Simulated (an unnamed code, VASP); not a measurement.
One calculation of AgCl, two programs

```
Ag Cl
1.0
     0.00000    2.77266    2.77266
     2.77266    0.00000    2.77266
     2.77266    2.77266    0.00000
Ag Cl
1 1
Direct
  0.00000 0.00000 0.00000
  0.50000 0.50000 0.50000
```

Alike in both runs: task relaxation of cell and atoms; functional PBE; dispersion D3(BJ); k mesh 8 × 8 × 8; occupations gaussian, width 0.02 eV; no spin polarisation.

```csv
,VASP,unnamed code
version,VASP 6.6.1,unnamed code
potentials or method,"VASP PAW PBE potentials, release 64 (Ag, Cl)","scalar-relativistic, plane waves, PAW"
plane-wave cutoff (eV),500,420
valence electrons in the cell,18,26
```

VASP gave:

| Property | Result |
| --- | --- |
| gap on the k mesh at the Fermi level, each at its own relaxed structure (eV) | 0.90 |
| relaxed volume (Å³/atom) | 20.86 |
| relaxed length of the cell vector where the two differ most in proportion (Å) | 3.893 |

Question: What did the unnamed code give for the same quantities?

Answer: gap on the k mesh at the Fermi level, each at its own relaxed structure (eV): 0.91; relaxed volume (Å³/atom): 20.93; relaxed length of the cell vector where the two differ most in proportion (Å): 3.898.

VASP's potentials hold 18 valence electrons a cell and the unnamed code's 26, so a difference there can come from the potentials and not from the codes.

Time and hardware:

|  | VASP | unnamed code |
| --- | --- | --- |
| wall time | not given | 3.5 s |
| run on | 1 core | 2 threads |
| processor | AMD EPYC 7R13 | Arm Neoverse V1 |
| launch command | `mpirun -np 1 vasp_std > vasp.out` | `dft run input.yaml --threads 2 --pin off --max-ram 5120MiB --backend cpu --events-out ev --progress --plain --runs-dir out` |

Each run was timed once on a shared host, so it is rough. The unnamed code's time covers its whole relaxation, of 4 steps. The unnamed code was a development build.
